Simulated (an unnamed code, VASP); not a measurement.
## InSe: VASP beside the unnamed code

Contents of INCAR:

```
SYSTEM = InSe
PREC = Accurate
ENCUT = 520
EDIFF = 1E-6
ISMEAR = -1
SIGMA = 0.01
LREAL = .FALSE.
LASPH = .TRUE.
NELM = 60
ALGO = Normal
ISIF = 2
LWAVE = .FALSE.
LCHARG = .FALSE.
GGA = PS
NBANDS = 27
```

Contents of KPOINTS:

```
regular mesh
0
G
  7 7 7
  0 0 0
```

POSCAR

```
InSe
1.0
    2.0947133537      1.2578670330      8.3482169999
   -1.9052859469      1.2178670400      8.3082170069
    0.0600726933     -2.2262339730      8.2935759933
In Se
2 2
Direct
    0.0000000000      0.0000000000      0.0000000000
    0.1122000000      0.1122000000      0.1122000000
    0.6155000000      0.6155000000      0.6155000000
    0.8300000000      0.8300000000      0.8300000000
```

Input for the unnamed code:

```yaml
crystal:
  lattice:
    - [2.0947133537, 1.257867033, 8.3482169999]
    - [-1.9052859469, 1.21786704, 8.3082170069]
    - [0.0600726933, -2.226233973, 8.2935759933]
  atoms:
    - { symbol: In, position: [0.0, 0.0, 0.0] }
    - { symbol: In, position: [0.1122, 0.1122, 0.1122] }
    - { symbol: Se, position: [0.6155, 0.6155, 0.6155] }
    - { symbol: Se, position: [0.83, 0.83, 0.83] }
kpoints:
  mp_grid: { grid: [7, 7, 7] }
  band_path:
    path:
      - [0.0, 0.0, 0.0]
      - [-0.5, -0.5, -0.5]
      - [0.5, 0.0, 0.0]
      - [0.0, 0.0, 0.0]
      - [0.0, 0.0, 0.5]
      - [0.0, -0.5, 0.0]
      - [0.0, 0.0, 0.0]
      - [0.5, 0.0, 0.5]
      - [-0.5, -0.5, 0.0]
    npoints: 5
scf:
  occupations: { method: fermi_dirac, width: 0.01 }
hamiltonian:
  xc: pbesol
  pseudopotentials: { kind: all_electron, lapw: { basis_error: 0.001 } }
output:
  forces: true
  stress: true
  eigenvalues: true
```

Change from the starting cell: equal xy, yz and zx shear strains of +2 %.

Alike in both runs: task single point; functional PBEsol; k mesh 7 × 7 × 7; occupations fermi-dirac, width 0.01 eV; no spin polarisation.

```csv
,VASP,unnamed code
version,VASP 6.6.1,unnamed code
potentials or method,"VASP PAW PBE potentials, release 64 (In_d, Se), cutoff 520 eV","all-electron LAPW, scalar-relativistic"
```

The unnamed code gave:

```
gap on the k mesh at the Fermi level (eV)                     : 0.65
pressure (GPa)                                                : 0.3
traceless stress, the component that is largest in VASP (GPa) : -0.75
rms of the force components (eV/Å)                            : 0.129
```

Question: Which values does VASP return?

Answer: gap on the k mesh at the Fermi level (eV): 0.64; pressure (GPa): 0.4; traceless stress, the component that is largest in VASP (GPa): -0.76; rms of the force components (eV/Å): 0.135.

VASP's potentials were made for PBE, not for PBEsol. Atom by atom the forces differ by 0.011 eV/Å (rms over components). The unnamed code ran all-electron here, and VASP with PAW potentials.

Time and hardware:

- unnamed code: 224 s of wall time on 1 thread of an Intel Xeon 6975P-C (Granite Rapids), started by `dft run input.yaml --threads 1 --pin off --max-ram 6144MiB --backend cpu --events-out ev --progress --plain --runs-dir out`.

Each run was timed once on a shared host, so it is rough. A run may also have computed things that aren't shown. The unnamed code was a development build. These times show the scale of the cost.
